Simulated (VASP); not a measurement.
# SrLaMg6 (Amm2) in VASP: notebook

SrLaMg6 is run at these levels: PBE; tasks: single point.

Program: VASP 6.6.1. These are calculated values, not measurements. Logs are shortened: lines on timing, memory, paths and dates and some standing lists are left out, and cuts for length are marked.

## 1. The cell of the first run

Symmetry: Amm2, No. 38, orthorhombic system. The conventional cell has a = 5.320 Å, b = 7.349 Å, c = 11.444 Å, α = 90.00°, β = 90.00°, γ = 90.00°. La (site symmetry mm2) has 12 Mg at 3.32 to 4.35 Å and 2 Sr at 3.68 Å within 4.4 Å. Sr (site symmetry mm2) has 12 Mg at 3.35 to 4.51 Å and 2 La at 3.68 Å within 4.6 Å. Within 4.1 Å of Mg (site symmetry mm2) lie 10 Mg at 3.12 to 3.69 Å and 2 Sr at 3.45 Å. Mg (site symmetry mm2) has 10 Mg at 3.27 to 3.68 Å and 2 La at 3.43 Å within 4.3 Å. Mg (site symmetry m) has 8 Mg at 3.12 to 3.76 Å and 2 La at 3.33 Å and 2 Sr at 3.40 Å within 4.1 Å. Within 4.3 Å of Mg (site symmetry m) lie 8 Mg at 3.24 to 3.75 Å and 2 La at 3.32 to 3.49 Å and 2 Sr at 3.35 to 3.45 Å.

## 2. Single point, PBE

File INCAR:

```
SYSTEM = SrLaMg6
PREC     = Accurate       ! precision mode
ENCUT    = 520            ! plane-wave cutoff, eV
EDIFF    = 1E-6           ! SCF threshold, eV
ISMEAR   = -1             ! smearing method
SIGMA    = 0.05           ! smearing width, eV
LREAL    = .False.        ! projectors in reciprocal space
LASPH    = .True.         ! aspherical terms in the spheres
NELM     = 80             ! most SCF steps
ALGO     = Fast           ! electronic algorithm
ISIF     = 2              ! what is computed and relaxed
LWAVE    = .False.        ! write WAVECAR
LCHARG   = .False.        ! write CHGCAR
GGA      = PE             ! functional
NBANDS   = 26             ! bands
```

File KPOINTS:

```
Automatic mesh
0
Gamma
  5 5 5
  0 0 0
```

File POSCAR:

```
SrLaMg6
1.0
    5.3199410384      0.0000000000      0.0000000000
    0.0000000000      3.6746357678      5.7218660323
    0.0000000000     -3.6746357678      5.7218660323
La Sr Mg
1 1 6
Direct
    0.5000000000      0.8452680000      0.8452680000
    0.5000000000      0.3379670000      0.3379670000
    0.0000000000      0.1455890000      0.1455890000
    0.0000000000      0.6564990000      0.6564990000
    0.0000000000      0.6789860000      0.1668880000
    0.0000000000      0.1668880000      0.6789860000
    0.5000000000      0.8293720000      0.3394360000
    0.5000000000      0.3394360000      0.8293720000
```

Potentials or basis: VASP PAW PBE potentials, release 64 (La, Sr_sv, Mg).

Command:

```console
$ cat potpaw_PBE.64/La/POTCAR potpaw_PBE.64/Sr_sv/POTCAR potpaw_PBE.64/Mg/POTCAR > POTCAR
$ mpirun -np 1 vasp_std > vasp.out
```

OUTCAR:

```text
SYSTEM = SrLaMg6
   PREC = Accurate
   ENCUT = 520
   EDIFF = 1E-6
   ISMEAR = -1
   LREAL = .False.
   LASPH = .True.
   NELM = 80
   ISIF = 2
   GGA = PE

 ion  position               nearest neighbor table
   1  0.500  0.845  0.845-   7 3.32   8 3.32   5 3.33   6 3.33   5 3.33   6 3.33   4 3.43   4 3.43
                             8 3.49   7 3.49   2 3.68   2 3.68
   2  0.500  0.338  0.338-   7 3.35   8 3.35   5 3.40   6 3.40   5 3.40   6 3.40   3 3.45   3 3.45
                             7 3.45   8 3.45   1 3.68   1 3.68
   3  0.000  0.146  0.146-   5 3.12   6 3.12   7 3.33   8 3.33   7 3.33   8 3.33   2 3.45   2 3.45

   4  0.000  0.656  0.656-   5 3.27   6 3.27   7 3.32   8 3.32   7 3.32   8 3.32   1 3.43   1 3.43
                             6 3.54   5 3.54
   5  0.000  0.679  0.167-   3 3.12   7 3.24   7 3.24   4 3.27   1 3.33   1 3.33   2 3.40   2 3.40
                             4 3.54   6 3.59
   6  0.000  0.167  0.679-   3 3.12   8 3.24   8 3.24   4 3.27   1 3.33   1 3.33   2 3.40   2 3.40
                             4 3.54   5 3.59
   7  0.500  0.829  0.339-   5 3.24   5 3.24   4 3.32   4 3.32   1 3.32   3 3.33   3 3.33   2 3.35
                             2 3.45   1 3.49   8 3.60
   8  0.500  0.339  0.829-   6 3.24   6 3.24   4 3.32   4 3.32   1 3.32   3 3.33   3 3.33   2 3.35
                             2 3.45   1 3.49   7 3.60

  LATTYP: Found a base centered orthorhombic cell.
 ALAT       =     7.3492715356
 B/A-ratio  =     1.5571246768
 C/A-ratio  =     0.7238732455

  Lattice vectors:

 A1 = (   0.0000000000,   3.6746357678,  -5.7218660323)
 A2 = (   0.0000000000,   3.6746357678,   5.7218660323)
 A3 = (   5.3199410384,   0.0000000000,   0.0000000000)

Analysis of symmetry for initial positions (statically):
=====================================================================
 Subroutine PRICEL returns:
 Original cell was already a primitive cell.

 Routine SETGRP: Setting up the symmetry group for a
 base centered orthorhombic supercell.

 Subroutine GETGRP returns: Found  4 space group operations
 (whereof  4 operations were pure point group operations)
 out of a pool of  8 trial point group operations.

The static configuration has the point symmetry C_2v.

Analysis of symmetry for dynamics (positions and initial velocities):
=====================================================================
 Subroutine PRICEL returns:
 Original cell was already a primitive cell.

 Routine SETGRP: Setting up the symmetry group for a
 base centered orthorhombic supercell.

 Subroutine GETGRP returns: Found  4 space group operations
 (whereof  4 operations were pure point group operations)
 out of a pool of  8 trial point group operations.

The dynamic configuration has the point symmetry C_2v.

 Subroutine INISYM returns: Found  4 space group operations
 (whereof  4 operations are pure point group operations),
 and found     1 'primitive' translations

----------------------------------------------------------------------------------------

                                     Primitive cell

  volume of cell :     223.7118

  direct lattice vectors                    reciprocal lattice vectors
     5.319941038  0.000000000  0.000000000     0.187972008  0.000000000  0.000000000
     0.000000000  3.674635768  5.721866032     0.000000000  0.136067908  0.087384080
     0.000000000 -3.674635768  5.721866032     0.000000000 -0.136067908  0.087384080

  length of vectors
     5.319941038  6.800198447  6.800198447     0.187972008  0.161711017  0.161711017

  position of ions in fractional coordinates (direct lattice)
     0.500000000  0.845268000  0.845268000
     0.500000000  0.337967000  0.337967000
     0.000000000  0.145589000  0.145589000
     0.000000000  0.656499000  0.656499000
     0.000000000  0.678986000  0.166888000
     0.000000000  0.166888000  0.678986000
     0.500000000  0.829372000  0.339436000
     0.500000000  0.339436000  0.829372000

  ion indices of the primitive-cell ions
   primitive index   ion index
                 1           1
                 2           2
                 3           3
                 4           4
                 5           5
                 6           6
                 7           7
                 8           8

----------------------------------------------------------------------------------------

 KPOINTS: Automatic mesh

Automatic generation of k-mesh.
 Grid dimensions read from file:
 generate k-points for:    5    5    5

 Generating k-lattice:

  Cartesian coordinates                     Fractional coordinates (reciprocal lattice)
     0.037594402  0.000000000  0.000000000     0.200000000  0.000000000  0.000000000
     0.000000000  0.027213582  0.017476816     0.000000000  0.200000000  0.000000000
     0.000000000 -0.027213582  0.017476816     0.000000000  0.000000000  0.200000000

  Length of vectors
     0.037594402  0.032342203  0.032342203

  Shift w.r.t. Gamma in fractional coordinates (k-lattice)
     0.000000000  0.000000000  0.000000000

 Subroutine IBZKPT returns following result:
 ===========================================

 Found     27 irreducible k-points:

 Following reciprocal coordinates:
            Coordinates               Weight
  0.000000  0.000000  0.000000      1.000000
  0.200000  0.000000  0.000000      2.000000
  0.400000  0.000000  0.000000      2.000000
  0.000000  0.200000  0.000000      4.000000
  0.200000  0.200000  0.000000      8.000000
  0.400000  0.200000  0.000000      8.000000
[... 16 lines left out ...]
  0.200000  0.400000  0.400000      4.000000
  0.400000  0.400000  0.400000      4.000000
 [... further k-points ...]
   k-points           NKPTS =     27   k-points in BZ     NKDIM =     27   number of bands    NBANDS=     26
   number of dos      NEDOS =    301   number of ions     NIONS =      8
   total plane-waves  NPLWV = 116640
   dimension x,y,z NGX =    40 NGY =   54 NGZ =   54
   dimension x,y,z NGXF=    80 NGYF=  108 NGZF=  108
   ions per type =               1   1   6
   NGX,Y,Z   is equivalent  to a cutoff of  12.50, 13.20, 13.20 a.u.
   NGXF,Y,Z  is equivalent  to a cutoff of  25.00, 26.40, 26.40 a.u.
 SYSTEM =  SrLaMg6
   PREC   = accura    normal or accurate (medium, high low for compatibility)
   ISTART =      0    job   : 0-new  1-cont  2-samecut
   ICHARG =      2    charge: 1-file 2-atom 10-const
   ISPIN  =      1    spin polarized calculation?
   LNONCOLLINEAR =      F non collinear calculations
   LSORBIT =      F    spin-orbit coupling
   LASPH  =      T    aspherical Exc in radial PAW
   ENCUT  =  520.0 eV  38.22 Ry    6.18 a.u.   9.89 12.64 12.64*2*pi/ulx,y,z
   NELM   =     80;   NELMIN=  2; NELMDL= -5     # of ELM steps
   EDIFF  = 0.1E-05   stopping-criterion for ELM
   LREAL  =      F    real-space projection
   EDIFFG = 0.1E-04   stopping-criterion for IOM
   NSW    =      0    number of steps for IOM
   IBRION =     -1    ionic relax: 0-MD 1-quasi-New 2-CG
   NFREE  =      0    steps in history (QN), initial steepest desc. (CG)
   ISIF   =      2    stress and relaxation
   ISYM   =      2    0-nonsym 1-usesym 2-fastsym
   POTIM  = 0.5000    time-step for ionic-motion
   TEBEG  =    0.0;   TEEND  =   0.0 temperature during run
   PSTRESS=    0.0 pullay stress
   NELECT =      33.0000    total number of electrons
   NUPDOWN=      -1.0000    fix difference up-down
   EMIN   =  10.00;   EMAX   =-10.00  energy-range for DOS
   EFERMI =   0.00;   METHOD = LEGACY
   ISMEAR =    -1;   SIGMA  =   0.05  broadening in eV -4-tet -1-fermi 0-gaus
   EFERMI_NEDOS =   21; number of points for ismear=-14 and -15
   IALGO  =     68    algorithm
   IMIX   =      4    mixing-type and parameters
     AMIX     =   0.40;   BMIX     =  1.00
     AMIX_MAG =   1.60;   BMIX_MAG =  1.00
  volume/ion in A,a.u.               =      27.96       188.71
  Fermi-wavevector in a.u.,A,eV,Ry     =   0.865001  1.634615 10.180240  0.748227
  Thomas-Fermi vector in A             =   1.983180
   LORBIT       =      0    0 simple, 1 ext, 2 COOP (PROOUT), +10 PAW based schemes
   GGA     = PE    functional components
   LHFCALC =     F    Hartree Fock is set to
   AEXX    =    0.0000 exact exchange contribution
   IVDW    =     0    specifies the selected vdW correction
   LEPSILON=     F    determine dielectric tensor
   LRPA    =     F    only Hartree local field effects (RPA)
 non-spin polarized calculation
 RMM-DIIS sequential band-by-band and
  energy-cutoff  :      520.00
  volume of cell :      223.71
 maximum number of plane-waves:      6072
 NGX is ok and might be reduce to    40

 number of electron      32.9999999 magnetization

 Free energy of the ion-electron system (eV)
  ---------------------------------------------------
  ext. energy  EPLUGINS =         0.00000000
  ---------------------------------------------------
  free energy    TOTEN  =       -15.10796067 eV

  energy without entropy =      -15.06223072  energy(sigma->0) =      -15.08509569

 E-fermi :   3.1433     XC(G=0):  -8.5148

 val. band max:        3.1414666879   @ k =   0.4000   0.2000   0.2000
 cond. band min:       3.1545265683   @ k =   0.0000   0.4000   0.4000
 fundamental gap:      0.0130598804
 Fermi energy:         3.1433247596

 k-point     1 :       0.0000    0.0000    0.0000
  band No.  band energies     occupation
      1     -32.3248      2.00000
      2     -29.6728      2.00000
      3     -14.5062      2.00000
      4     -14.4247      2.00000
      5     -14.4092      2.00000
      6     -13.4250      2.00000
[... 18 lines left out ...]
     25       4.9467      0.00000
     26       4.9954      0.00000

 k-point     2 :       0.2000    0.0000    0.0000
  band No.  band energies     occupation
      1     -32.3247      2.00000
      2     -29.6726      2.00000
      3     -14.5054      2.00000
      4     -14.4242      2.00000
      5     -14.4148      2.00000
      6     -13.4373      2.00000
[... 18 lines left out ...]
     25       4.9481      0.00000
[... 608 lines left out ...]
     25       4.9651      0.00000
     26       4.9828      0.00000

 k-point    24 :       0.4000    0.4000    0.4000
  band No.  band energies     occupation
      1     -32.3245      2.00000
      2     -29.6721      2.00000
      3     -14.5052      2.00000
      4     -14.4258      2.00000
      5     -14.4237      2.00000
      6     -13.4568      2.00000
[... 18 lines left out ...]
     25       4.9445      0.00000
     26       4.9767      0.00000

 [... further k-points ...]

------------------------ aborting loop because EDIFF is reached ----------------------------------------

  FORCE on cell =-STRESS in cart. coord.  units (eV):
  Direction    XX          YY          ZZ          XY          YZ          ZX
  --------------------------------------------------------------------------------------
  -------------------------------------------------------------------------------------
  Total        1.7412232      1.5926340      1.6048864      0.0000000      0.0000000      0.0000000
  in kB       12.4702804     11.4061158     11.4938647      0.0000000      0.0000000      0.0000000
  external PRESSURE =      11.7900870 kB  Pullay stress =       0.0000000 kB

 VOLUME and BASIS-vectors are now :
 -----------------------------------------------------------------------------
  energy-cutoff  :      520.00
  volume of cell :      223.71
      direct lattice vectors                 reciprocal lattice vectors
     5.319941038  0.000000000  0.000000000     0.187972008  0.000000000  0.000000000
     0.000000000  3.674635768  5.721866032     0.000000000  0.136067908  0.087384080
     0.000000000 -3.674635768  5.721866032     0.000000000 -0.136067908  0.087384080

 POSITION                                       TOTAL-FORCE (eV/Angst)
 -----------------------------------------------------------------------------------
      2.65997      0.00000      9.67302         0.000000      0.000000      0.096532
      2.65997      0.00000      3.86760         0.000000      0.000000      0.001612
      0.00000      0.00000      1.66608         0.000000      0.000000     -0.115641
      0.00000      0.00000      7.51280         0.000000      0.000000     -0.066080
      0.00000      1.88177      4.83998         0.000000     -0.004981     -0.059618
      0.00000     -1.88177      4.83998         0.000000      0.004981     -0.059618
      2.65997      1.80034      6.68776         0.000000     -0.066703      0.101407
      2.65997     -1.80034      6.68776         0.000000      0.066703      0.101407
 -----------------------------------------------------------------------------------
    total drift:                                0.000000     -0.000000      0.004639

  FREE ENERGIE OF THE ION-ELECTRON SYSTEM (eV)
  ---------------------------------------------------
  free  energy   TOTEN  =       -15.1079606651 eV

  energy  without entropy=      -15.0622307232  energy(sigma->0) =      -15.08509569
```

Wall time 7 min (1 thread of Intel Xeon Platinum 8488C (Sapphire Rapids), shared host); peak memory 0.47 GiB.

Results:

```
Free energy            : -15.1080 eV
Pressure               : 1.2 GPa
Largest force          : 0.121 eV/Å
Band gap on the k mesh : zero (an odd number of electrons rules out a gap without spin polarisation)
```

Forces in eV/Å, atoms in the order of the input:
```
La   0.000  0.000  0.097
Sr   0.000  0.000  0.002
Mg   0.000  0.000 -0.116
Mg   0.000  0.000 -0.066
Mg   0.000 -0.005 -0.060
Mg   0.000  0.005 -0.060
Mg   0.000 -0.067  0.101
Mg   0.000  0.067  0.101
```

Caveat: spin-orbit coupling is left out, which moves the levels of the heavy elements.

(Part 1 of 2 ends here.)

The gap in the log of VASP goes by the Fermi energy; the results here count the filled bands.